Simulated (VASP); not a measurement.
# SnO (P1) in VASP: notebook, part 3 of 3

VASP 6.6.1.

### 6 Single point, LDA (atom 1 (Sn) moved by (-0.225, -0.225) A along [1 1 0] and z)

Contents of INCAR:

```
ALGO = Normal
EDIFF = 1E-6
ENCUT = 520
ISIF = 2
ISMEAR = 0
LASPH = T
LCHARG = T
LELF = T
LREAL = F
LVHAR = T
LWAVE = F
NBANDS = 28
NELM = 80
PREC = Accurate
SIGMA = 0.05
```

Contents of KPOINTS:

```
k-points
0
Gamma
  8 6 6
```

Contents of POSCAR:

```
SnO
1.0
    3.3550050000      0.0000000000      0.0000000000
    0.0000000000      5.6741040000      0.0000000000
    0.0000000000      0.0000000000      4.2219700000
Sn O
2 2
Direct
   -0.0474213975      0.2038695024      0.4598513428
    0.5000000000      0.7680910000      0.0131440000
    0.0000000000      0.8912500000      0.7368570000
    0.5000000000      0.1087500000      0.2368570000
```

Potentials or basis: VASP PAW LDA potentials, release 64 (Sn_d, O).

Launch:

```
> cat potpaw_LDA.64/Sn_d/POTCAR potpaw_LDA.64/O/POTCAR > POTCAR
> mpirun -np 1 vasp_std > vasp.out
```

OUTCAR:

```text
EDIFF = 1E-6
   ENCUT = 520
   ISIF = 2
   ISMEAR = 0
   LASPH = T
   LREAL = F
   NELM = 80
   PREC = Accurate

 ion  position               nearest neighbor table
   1  0.953  0.204  0.460-   4 1.87   3 2.13   4 2.13   2 3.46   2 3.61   2 3.73
   2  0.500  0.768  0.013-   4 2.15   3 2.16   3 2.16   1 3.46   1 3.61   1 3.73
   3  0.000  0.891  0.737-   1 2.13   2 2.16   2 2.16
   4  0.500  0.109  0.237-   1 1.87   1 2.13   2 2.15

  LATTYP: Found a simple orthorhombic cell.
 ALAT       =     3.3550050000
 B/A-ratio  =     1.2584094510
 C/A-ratio  =     1.6912356315

  Lattice vectors:

 A1 = (  -3.3550050000,   0.0000000000,   0.0000000000)
 A2 = (   0.0000000000,   0.0000000000,   4.2219700000)
 A3 = (   0.0000000000,   5.6741040000,   0.0000000000)

Analysis of symmetry for initial positions (statically):
=====================================================================
 Subroutine PRICEL returns:
 Original cell was already a primitive cell.

 Routine SETGRP: Setting up the symmetry group for a
 simple orthorhombic supercell.

 Subroutine GETGRP returns: Found  1 space group operations
 (whereof  1 operations were pure point group operations)
 out of a pool of  8 trial point group operations.

The static configuration has the point symmetry C_1 .

Analysis of symmetry for dynamics (positions and initial velocities):
=====================================================================
 Subroutine PRICEL returns:
 Original cell was already a primitive cell.

 Routine SETGRP: Setting up the symmetry group for a
 simple orthorhombic supercell.

 Subroutine GETGRP returns: Found  1 space group operations
 (whereof  1 operations were pure point group operations)
 out of a pool of  8 trial point group operations.

The dynamic configuration has the point symmetry C_1 .

 Subroutine INISYM returns: Found  1 space group operations
 (whereof  1 operations are pure point group operations),
 and found     1 'primitive' translations

----------------------------------------------------------------------------------------

                                     Primitive cell

  volume of cell :      80.3722

  direct lattice vectors                    reciprocal lattice vectors
     3.355005000  0.000000000  0.000000000     0.298062149  0.000000000  0.000000000
     0.000000000  5.674104000  0.000000000     0.000000000  0.176239279  0.000000000
     0.000000000  0.000000000  4.221970000     0.000000000  0.000000000  0.236856254

  length of vectors
     3.355005000  5.674104000  4.221970000     0.298062149  0.176239279  0.236856254

  position of ions in fractional coordinates (direct lattice)
     0.952578602  0.203869502  0.459851343
     0.500000000  0.768091000  0.013144000
     0.000000000  0.891250000  0.736857000
     0.500000000  0.108750000  0.236857000

  ion indices of the primitive-cell ions
   primitive index   ion index
                 1           1
                 2           2
                 3           3
                 4           4

----------------------------------------------------------------------------------------

 KPOINTS: k-points

Automatic generation of k-mesh.
 Grid dimensions read from file:
 generate k-points for:    8    6    6

 Generating k-lattice:

  Cartesian coordinates                     Fractional coordinates (reciprocal lattice)
     0.037257769  0.000000000  0.000000000     0.125000000  0.000000000  0.000000000
     0.000000000  0.029373213  0.000000000     0.000000000  0.166666667  0.000000000
     0.000000000  0.000000000  0.039476042     0.000000000  0.000000000  0.166666667

  Length of vectors
     0.037257769  0.029373213  0.039476042

  Shift w.r.t. Gamma in fractional coordinates (k-lattice)
     0.000000000  0.000000000  0.000000000

 Subroutine IBZKPT returns following result:
 ===========================================

 Found    148 irreducible k-points:

 Following reciprocal coordinates:
            Coordinates               Weight
  0.000000  0.000000  0.000000      1.000000
  0.125000  0.000000  0.000000      2.000000
  0.250000  0.000000  0.000000      2.000000
  0.375000  0.000000  0.000000      2.000000
  0.500000  0.000000  0.000000      1.000000
  0.000000  0.166667  0.000000      2.000000
[... 16 lines left out ...]
  0.125000  0.500000  0.000000      2.000000
  0.250000  0.500000  0.000000      2.000000
 [... further k-points ...]
   k-points           NKPTS =    148   k-points in BZ     NKDIM =    148   number of bands    NBANDS=     28
   number of dos      NEDOS =    301   number of ions     NIONS =      4
   total plane-waves  NPLWV =  37632
   dimension x,y,z NGX =    28 NGY =   42 NGZ =   32
   dimension x,y,z NGXF=    56 NGYF=   84 NGZF=   64
   ions per type =               2   2
   NGX,Y,Z   is equivalent  to a cutoff of  13.87, 12.31, 12.60 a.u.
   NGXF,Y,Z  is equivalent  to a cutoff of  27.75, 24.61, 25.20 a.u.
 SYSTEM =  unknown system
   PREC   = accura    normal or accurate (medium, high low for compatibility)
   ISTART =      0    job   : 0-new  1-cont  2-samecut
   ICHARG =      2    charge: 1-file 2-atom 10-const
   ISPIN  =      1    spin polarized calculation?
   LNONCOLLINEAR =      F non collinear calculations
   LSORBIT =      F    spin-orbit coupling
   LASPH  =      T    aspherical Exc in radial PAW
   ENCUT  =  520.0 eV  38.22 Ry    6.18 a.u.   6.24 10.55  7.85*2*pi/ulx,y,z
   NELM   =     80;   NELMIN=  2; NELMDL= -5     # of ELM steps
   EDIFF  = 0.1E-05   stopping-criterion for ELM
   LREAL  =      F    real-space projection
[... 7 lines left out ...]
   TEBEG  =    0.0;   TEEND  =   0.0 temperature during run
   PSTRESS=    0.0 pullay stress
   NELECT =      40.0000    total number of electrons
   NUPDOWN=      -1.0000    fix difference up-down
   EMIN   =  10.00;   EMAX   =-10.00  energy-range for DOS
   EFERMI =   0.00;   METHOD = LEGACY
   ISMEAR =     0;   SIGMA  =   0.05  broadening in eV -4-tet -1-fermi 0-gaus
   EFERMI_NEDOS =   21; number of points for ismear=-14 and -15
   IALGO  =     38    algorithm
   IMIX   =      4    mixing-type and parameters
     AMIX     =   0.40;   BMIX     =  1.00
     AMIX_MAG =   1.60;   BMIX_MAG =  1.00
  volume/ion in A,a.u.               =      20.09       135.59
  Fermi-wavevector in a.u.,A,eV,Ry     =   1.297357  2.451650 22.900458  1.683136
  Thomas-Fermi vector in A             =   2.428755
   LORBIT       =      0    0 simple, 1 ext, 2 COOP (PROOUT), +10 PAW based schemes
   GGA     = CA    functional components
   LHFCALC =     F    Hartree Fock is set to
   AEXX    =    0.0000 exact exchange contribution
   IVDW    =     0    specifies the selected vdW correction
   LEPSILON=     F    determine dielectric tensor
   LRPA    =     F    only Hartree local field effects (RPA)
 non-spin polarized calculation
 Gauss-broadening in eV      SIGMA  =   0.05
  energy-cutoff  :      520.00
  volume of cell :       80.37
 maximum number of plane-waves:      2178
 NGX is ok and might be reduce to    28

 number of electron      39.9999996 magnetization

 Free energy of the ion-electron system (eV)
  ---------------------------------------------------
  ext. energy  EPLUGINS =         0.00000000
  ---------------------------------------------------
  free energy    TOTEN  =       -24.64466667 eV

  energy without entropy =      -24.64466667  energy(sigma->0) =      -24.64466667

 E-fermi :   5.0724     XC(G=0):  -9.8906

 val. band max:        4.8311871227   @ k =   0.0000   0.0000   0.0000
 cond. band min:       6.0873724540   @ k =   0.5000  -0.3333   0.1667
 fundamental gap:      1.2561853313
 Fermi energy:         5.0724165482

 k-point     1 :       0.0000    0.0000    0.0000
  band No.  band energies     occupation
      1     -16.9885      2.00000
      2     -16.3583      2.00000
      3     -16.1865      2.00000
      4     -16.1747      2.00000
      5     -16.1095      2.00000
      6     -16.1075      2.00000
[... 20 lines left out ...]
     27      13.4317      0.00000
     28      14.0126      0.00000
[... 683 lines left out ...]
 k-point    24 :       0.2500    0.5000    0.0000
  band No.  band energies     occupation
      1     -17.0045      2.00000
      2     -16.4245      2.00000
      3     -16.2006      2.00000
      4     -16.1520      2.00000
      5     -16.1441      2.00000
      6     -16.0875      2.00000
[... 20 lines left out ...]
     27      13.0851      0.00000
     28      14.3717      0.00000

 [... further k-points ...]

------------------------ aborting loop because EDIFF is reached ----------------------------------------

  FORCE on cell =-STRESS in cart. coord.  units (eV):
  Direction    XX          YY          ZZ          XY          YZ          ZX
  --------------------------------------------------------------------------------------
  -------------------------------------------------------------------------------------
  Total        3.2920643      0.8552419      1.1031671      1.8405139      2.3347123      2.5069873
  in kB       65.6255998     17.0488045     21.9910663     36.6896930     46.5412820     49.9754949
  external PRESSURE =      34.8884902 kB  Pullay stress =       0.0000000 kB

 VOLUME and BASIS-vectors are now :
 -----------------------------------------------------------------------------
  energy-cutoff  :      520.00
  volume of cell :       80.37
      direct lattice vectors                 reciprocal lattice vectors
     3.355005000  0.000000000  0.000000000     0.298062149  0.000000000  0.000000000
     0.000000000  5.674104000  0.000000000     0.000000000  0.176239279  0.000000000
     0.000000000  0.000000000  4.221970000     0.000000000  0.000000000  0.236856254

 POSITION                                       TOTAL-FORCE (eV/Angst)
 -----------------------------------------------------------------------------------
      3.19591      1.15678      1.94148         2.926598      2.372608      2.963721
      1.67750      4.35823      0.05549        -0.067063     -0.130824     -0.562048
      0.00000      5.05705      3.11099        -0.136213     -0.063395      0.074035
      1.67750      0.61706      1.00000        -2.723321     -2.178388     -2.475707
 -----------------------------------------------------------------------------------
    total drift:                               -0.000519     -0.000361     -0.000438

  FREE ENERGIE OF THE ION-ELECTRON SYSTEM (eV)
  ---------------------------------------------------
  free  energy   TOTEN  =       -24.6446666728 eV

  energy  without entropy=      -24.6446666728  energy(sigma->0) =      -24.64466667
```

stdout:

```text
POSCAR found type information on POSCAR SnO
 POSCAR found :  2 types and       4 ions
 scaLAPACK will be used
 LDA part: xc-table for (Slater(with rela. corr.)+CA(PZ))
 , standard interpolation
 POSCAR, INCAR and KPOINTS ok, starting setup
 FFT: planning ... GRIDC
 FFT: planning ... GRID_SOFT
 FFT: planning ... GRID
 WAVECAR not read
 entering main loop
```

Run time: 7.7 min. Hardware: 1 thread of Intel Xeon 8259CL, shared host; peak memory 0.36 GiB.

Results:

```yaml
Free_energy: -24.6447 eV
Pressure: 3.5 GPa
Largest_force: 4.794 eV/Å
Band_gap_on_the_k_mesh: 1.26 eV (least direct gap 1.74 eV)
```

Forces on the atoms (eV/Å):
```
Sn   2.927  2.373  2.964
Sn  -0.067 -0.131 -0.562
O   -0.136 -0.063  0.074
O   -2.723 -2.178 -2.476
```

Levels at points of the mesh, in eV from the valence-band top:
```tsv
k point	band 16	band 17	band 18	band 19	band 20	band 21	band 22	band 23	band 24	band 25
(0.00, 0.00, 0.00)	-4.91	-3.98	-3.35	-2.67	0.00	2.13	2.82	5.04	6.09	7.54
(0.50, 0.00, 0.00)	-5.05	-3.60	-2.92	-1.54	-0.95	1.93	3.28	5.10	5.32	6.10
(0.00, 0.50, 0.00)	-4.53	-4.08	-3.36	-2.27	-1.41	2.75	3.77	4.39	4.86	6.97
(0.50, 0.50, 0.00)	-4.99	-3.63	-3.00	-1.24	-0.69	1.37	2.37	5.87	6.23	7.06
(0.00, 0.00, 0.50)	-4.24	-3.59	-3.52	-2.16	-1.51	2.02	2.35	4.46	5.17	7.38
(0.50, 0.00, 0.50)	-4.66	-3.95	-3.34	-1.54	-0.62	1.79	2.51	4.32	4.87	6.33
(0.00, 0.50, 0.50)	-3.84	-3.58	-3.35	-1.98	-1.18	1.44	1.86	4.97	5.91	7.28
(0.50, 0.50, 0.50)	-4.78	-4.15	-3.56	-0.97	-0.25	2.40	2.80	3.90	4.04	5.72
```

Caveat: the cell differs from its parent crystal (atom 1 (Sn) moved by (-0.225, -0.225) A along [1 1 0] and z); the cell stands under pressure; spin-orbit coupling is left out, which moves the levels of the heavy elements; forces of over 1 eV/Å act on the atoms, so gaps and moduli don't describe the material at rest.

### 7 Single point, LDA (atom 1 (Sn) moved by (-0.225, +0.225) A along [1 1 0] and z)

Contents of INCAR:

```
SYSTEM = SnO
ALGO     = Normal         ! electronic algorithm
EDIFF    = 1E-6           ! SCF threshold, eV
ENCUT    = 520            ! plane-wave cutoff, eV
ISIF     = 2              ! what is computed and relaxed
ISMEAR   = 0              ! smearing method
LASPH    = .True.         ! aspherical terms in the spheres
LCHARG   = .False.        ! write CHGCAR
LREAL    = .False.        ! projectors in reciprocal space
LWAVE    = .False.        ! write WAVECAR
NBANDS   = 28             ! bands
NELM     = 80             ! most SCF steps
PREC     = Accurate       ! precision mode
SIGMA    = 0.05           ! smearing width, eV
```

Contents of KPOINTS:

```
k-points
0
Gamma
  8 6 6
  0 0 0
```

POSCAR, as its differences from that of step 6:

```diff
@@ -8,3 +8,3 @@
 Direct
-   -0.0474213975      0.2038695024      0.4598513428
+   -0.0474213975      0.2038695024      0.5664366572
     0.5000000000      0.7680910000      0.0131440000
```

Launch:

```
> cat potpaw_LDA.64/Sn_d/POTCAR potpaw_LDA.64/O/POTCAR > POTCAR
> mpirun -np 1 vasp_std > vasp.out
```

It took 8 min on 1 thread of Intel Xeon 8259CL, shared host; peak memory 0.36 GiB.

It converged, with:

- Free energy: -24.8252 eV
- Pressure: -0.6 GPa
- Largest force: 3.145 eV/Å
- Band gap on the k mesh: 1.40 eV (least direct gap 1.86 eV)

Forces on the atoms (eV/Å):
```
Sn   0.305  2.547 -1.819
Sn  -0.067  0.210  0.446
O    0.057 -2.251  0.952
O   -0.295 -0.507  0.420
```

Stress tensor (GPa, compression positive):
```
-4.47  0.36  0.97
 0.36  5.93 -5.94
 0.97 -5.94 -3.29
```

Levels at points of the mesh, in eV from the valence-band top:
| k point | band 18 | band 19 | band 20 | band 21 | band 22 | band 23 |
| --- | --- | --- | --- | --- | --- | --- |
| (0.00, 0.00, 0.00) | -2.34 | -2.06 | 0.00 | 2.92 | 3.23 | 5.89 |
| (0.50, 0.00, 0.00) | -2.33 | -1.31 | -0.68 | 2.07 | 2.49 | 5.52 |
| (0.00, 0.50, 0.00) | -2.30 | -1.70 | -1.20 | 3.21 | 4.22 | 4.82 |
| (0.50, 0.50, 0.00) | -2.45 | -0.88 | -0.45 | 1.67 | 2.01 | 6.00 |
| (0.00, 0.00, 0.50) | -2.52 | -1.83 | -1.40 | 2.42 | 3.05 | 4.91 |
| (0.50, 0.00, 0.50) | -3.11 | -0.99 | -0.86 | 2.31 | 2.63 | 4.05 |
| (0.00, 0.50, 0.50) | -2.50 | -1.73 | -1.00 | 1.83 | 2.23 | 5.80 |
| (0.50, 0.50, 0.50) | -3.39 | -0.39 | -0.25 | 2.34 | 2.57 | 4.28 |

Caveat: the cell differs from its parent crystal (atom 1 (Sn) moved by (-0.225, +0.225) A along [1 1 0] and z); the stress differs along the axes, from -4 to 6 GPa; spin-orbit coupling is left out, which moves the levels of the heavy elements; forces of over 1 eV/Å act on the atoms, so gaps and moduli don't describe the material at rest.

### 8 Summary

| cell | gap on the mesh (eV) | pressure (GPa) | largest force (eV/Å) |
| --- | --- | --- | --- |
| as given, atomic positions A | 0.93 | 14.4 | 12.28 |
| as given, atomic positions B | 1.35 | 8.0 | 7.80 |
| as given, atomic positions C | 1.01 | 8.7 | 8.52 |
| as given, atomic positions D | 0.65 | -11.6 | 3.29 |
| as given, atomic positions E | 1.26 | 3.5 | 4.79 |
| as given, atomic positions F | 1.40 | -0.6 | 3.14 |

Alike in all rows: task single point; level LDA; potentials or basis VASP PAW LDA potentials, release 64 (Sn_d, O); no spin polarisation; k mesh 8 × 6 × 6; cutoff (eV) 520; smearing gaussian 0.05 eV.

Caveats: spin-orbit coupling is left out, which moves the levels of the heavy elements; forces of over 1 eV/Å act on the atoms, so gaps and moduli don't describe the material at rest; the stress differs along the axes, from 8 to 22 GPa (at least some runs); the stress differs along the axes, from 1 to 19 GPa (at least some runs); the stress differs along the axes, from 2 to 20 GPa (at least some runs); the stress differs along the axes, from -15 to -9 GPa (at least some runs); semilocal functionals underestimate gaps, and a narrow one can read as zero (at least some runs).

Total energies depend on the potentials used, so only differences within one code and one set of settings carry meaning.
